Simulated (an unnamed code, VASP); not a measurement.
## C in VASP and in the unnamed code

```
C
1.0
     1.23250    0.71158    3.36139
    -1.23250    0.71158    3.36139
     0.00000   -1.42317    3.36139
C
2
Direct
  0.17833 0.17833 0.15725
  0.82167 0.82167 0.84275
```

Change from the starting cell: mode 4 frozen in at +0.048 Å and mode 6 at +0.030 Å (largest displacements).

Alike in both runs: task single point; functional PBE; dispersion D3(BJ); k mesh 15 × 15 × 15; occupations gaussian, width 0.05 eV; no spin polarisation.

```csv
,VASP,unnamed code
version,VASP 6.6.1,unnamed code
potentials or method,"VASP PAW PBE potentials, release 64 (C)","scalar-relativistic, plane waves, PAW"
plane-wave cutoff (eV),520,520
valence electrons in the cell,8,8
```

The unnamed code gave:

| Property | Result |
| --- | --- |
| gap on the k mesh at the Fermi level (eV) | 0.19 |
| least direct gap on the mesh (eV) | 0.19 |
| pressure (GPa) | 1.0 |
| traceless stress, the component that is largest in VASP (GPa) | 6.30 |
| rms of the force components (eV/Å) | 1.902 |

**Question.** What did VASP give for the same quantities?

**Answer.** gap on the k mesh at the Fermi level (eV): 0.19; least direct gap on the mesh (eV): 0.19; pressure (GPa): 1.4; traceless stress, the component that is largest in VASP (GPa): 6.68; rms of the force components (eV/Å): 1.903.

Atom by atom the forces differ by 0.004 eV/Å (rms over components).

Cost of the runs:

- unnamed code: 3.1 s of wall time on 1 thread of an AMD EPYC 9R45 (Zen 5), started by `dft run input.yaml --threads 1 --pin off --max-ram 2048MiB --backend cpu --events-out ev --progress --plain --runs-dir out`.

Each run was timed once on a shared host, so it is rough. A time includes anything else that the run computed. The unnamed code was a development build. These times show the scale of the cost.
